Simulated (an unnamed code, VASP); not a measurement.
# One calculation of Sn, two programs

File POSCAR:

```
Sn
1.0
   -1.9514913738      1.9514913738      1.8946518192
    1.9514913738     -1.9514913738      1.8946518192
    1.9514913738      1.9514913738     -1.8946518192
Sn
1
Direct
    0.0000000000      0.0000000000      0.0000000000
```

Contents of INCAR.step1:

```
ALGO     = Normal         # electronic algorithm
EDIFF    = 1E-4           # SCF threshold, eV
ENCUT    = 520            # plane-wave cutoff, eV
GGA      = PE             # functional
ISMEAR   = 0              # smearing method
LASPH    = T              # aspherical terms in the spheres
LCHARG   = F              # write CHGCAR
LREAL    = F              # projectors in reciprocal space
LWAVE    = T              # write WAVECAR
NBANDS   = 13             # bands
NELM     = 100            # most SCF steps
PREC     = Accurate       # precision mode
SIGMA    = 0.15           # smearing width, eV
```

The input INCAR.step2:

```
ALGO     = Normal         # electronic algorithm
EDIFF    = 1E-6           # SCF threshold, eV
ENCUT    = 520            # plane-wave cutoff, eV
ISIF     = 2              # what is computed and relaxed
ISMEAR   = 0              # smearing method
ISTART   = 1            
LASPH    = T              # aspherical terms in the spheres
LCHARG   = T              # write CHGCAR
LELF     = T              # ELF
LMIXTAU  = T            
LREAL    = F              # projectors in reciprocal space
LVHAR    = T            
LWAVE    = F              # write WAVECAR
METAGGA  = R2SCAN         # meta-GGA
NBANDS   = 13             # bands
NELM     = 100            # most SCF steps
PREC     = Accurate       # precision mode
SIGMA    = 0.15           # smearing width, eV
```

The input KPOINTS:

```
k-points
0
Gamma
  18 18 18
```

Input for the unnamed code:

```yaml
crystal:
  lattice:
    - [-1.9514913738, 1.9514913738, 1.8946518192]
    - [1.9514913738, -1.9514913738, 1.8946518192]
    - [1.9514913738, 1.9514913738, -1.8946518192]
  atoms:
    - { symbol: Sn, position: [0.0, 0.0, 0.0] }
basis:
  ecutwfc: 500
kpoints:
  mp_grid: { grid: [18, 18, 18] }
hamiltonian:
  xc: r2scan
scf:
  occupations: { method: gaussian, width: 0.15 }
output:
  forces: true
  stress: true
  eigenvalues: true
```

Change from the starting cell: strain +0.030 along x and y, +0.000 along z, atoms carried along.

Alike in both runs: task single point; functional r2SCAN; k mesh 18 × 18 × 18; occupations gaussian, width 0.15 eV; no spin polarisation.

|  | VASP | unnamed code |
| --- | --- | --- |
| version | VASP 6.6.1 | unnamed code |
| potentials or method | VASP PAW PBE potentials, release 64 (Sn_d) | scalar-relativistic, plane waves, PAW |
| plane-wave cutoff (eV) | 520 | 500 |
| valence electrons in the cell | 14 | 14 |

|  | VASP | unnamed code | unnamed code less VASP |
| --- | --- | --- | --- |
| gap on the k mesh at the Fermi level (eV) | none | none | - |
| pressure (GPa) | -3.0 | -3.0 | +0.02 |
| traceless stress, the component that is largest in VASP (GPa) | -0.54 | -0.55 | -0.004 |

VASP's potentials were made for PBE, not for r2SCAN. A gap of «none» marks a metal or a gap that the smearing closes.

Run times:

- unnamed code: 21 s of wall time on 1 thread of an AMD EPYC (Zen 3), started by `dft run input.yaml --threads 1 --pin off --max-ram 2560MiB --backend cpu --events-out ev --progress --plain --runs-dir out`.

Each time is that of a single run on a shared host, so it is rough. A time includes anything else that the run computed. The unnamed code was a development build.
